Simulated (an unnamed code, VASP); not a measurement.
## Ti in VASP and in the unnamed code

```
CELL_PARAMETERS angstrom
2.93509 0.00000 0.00000
-1.46754 2.54186 0.00000
0.00000 0.00000 4.31373
ATOMIC_POSITIONS crystal
Ti 0.33333 0.66667 0.25000
Ti 0.66667 0.33333 0.75000
```

Change from the starting cell: normal strain along x +0.0000, normal strain along z -0.0700.

Alike in both runs: task single point; functional r2SCAN; k mesh 18 × 18 × 10; no spin polarisation.

```csv
,VASP,unnamed code
version,VASP 6.6.1,unnamed code
potentials or method,"VASP PAW PBE potentials, release 64 (Ti_sv)","scalar-relativistic, plane waves, PAW"
plane-wave cutoff (eV),520,520
occupations,"methfessel-paxton of order 1, width 0.05 eV","cold, width 0.05 eV"
valence electrons in the cell,24,24
```

The unnamed code gave:

| Quantity | Value |
| --- | --- |
| gap on the k mesh at the Fermi level (eV) | none |
| pressure (GPa) | 9.5 |
| traceless stress, the component that is largest in VASP (GPa) | 5.80 |

Task: What did VASP give for the same quantities?

Result: gap on the k mesh at the Fermi level (eV): none; pressure (GPa): 10.0; traceless stress, the component that is largest in VASP (GPa): 5.84.

VASP's potentials were made for PBE, not for r2SCAN. A gap of «none» marks a metal or a gap that the smearing closes.

Cost of the runs:

|  | VASP | unnamed code |
| --- | --- | --- |
| wall time | not given | 11 s |
| run on | 1 core | 1 thread |
| processor | Intel Xeon Platinum 8259CL (Skylake/Cascade Lake) | Arm Neoverse V2 |
| launch command | `mpirun -np 1 vasp_std > vasp.out` | `dft run input.yaml --threads 1 --pin off --max-ram 2048MiB --backend cpu --events-out ev --progress --plain --runs-dir out` |

Each run was timed once on a shared host, so it is rough. A run may also have computed things that aren't shown. The unnamed code was a development build.
